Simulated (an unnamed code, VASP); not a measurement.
# Two plane-wave programs on Zn2BF

```
Zn B F
1.0
     3.70943    0.00000    0.00000
    -1.85471    3.21246    0.00000
     0.00000    0.00000    4.91694
Zn B F
2 1 1
Direct
  0.00000 0.00000 0.46097
  0.33333 0.66667 0.18996
  0.66667 0.33333 0.31917
  0.00000 0.00000 0.85677
```

Alike in both runs: functional PBE; k mesh 5 × 5 × 3; occupations gaussian, width 0.15 eV; no spin polarisation.

The unnamed code relaxed the structure, and its values are those at the end. VASP's run is a single point on that final structure, the one shown.

|  | VASP | unnamed code |
| --- | --- | --- |
| version | VASP 6.6.1 | unnamed code |
| potentials or method | VASP PAW PBE potentials, release 64 (Zn, B, F), cutoff 600 eV | scalar-relativistic, plane waves, PAW |
| valence electrons in the cell | 34 | 34 |

VASP gave:

| Property | Result |
| --- | --- |
| gap on the k mesh at the Fermi level (eV) | none |
| pressure (GPa) | 0.4 |
| rms of the force components (eV/Å) | 0.034 |

Problem. Which values does the unnamed code return?

Solution. gap on the k mesh at the Fermi level (eV): none; pressure (GPa): 0.1; rms of the force components (eV/Å): 0.027.

A gap of «none» marks a metal or a gap that the smearing closes.

The k mesh is coarse, so the values compare programs but aren't converged.

Time and hardware:

|  | unnamed code | VASP |
| --- | --- | --- |
| wall time | 15 s | not given |
| run on | 1 thread | 1 core |
| processor | Intel Xeon 6975P-C (Granite Rapids) | AMD EPYC 9R45 (Zen 5) |
| launch command | `dft run input.yaml --threads 1 --pin off --max-ram 2560MiB --backend cpu --events-out ev --progress --plain --runs-dir out` | `mpirun -np 1 vasp_std > vasp.out` |

Each run was timed once on a host shared with other jobs, which can slow it. The unnamed code's time covers its whole relaxation, of 12 steps. The unnamed code was a development build. These times show the scale of the cost.
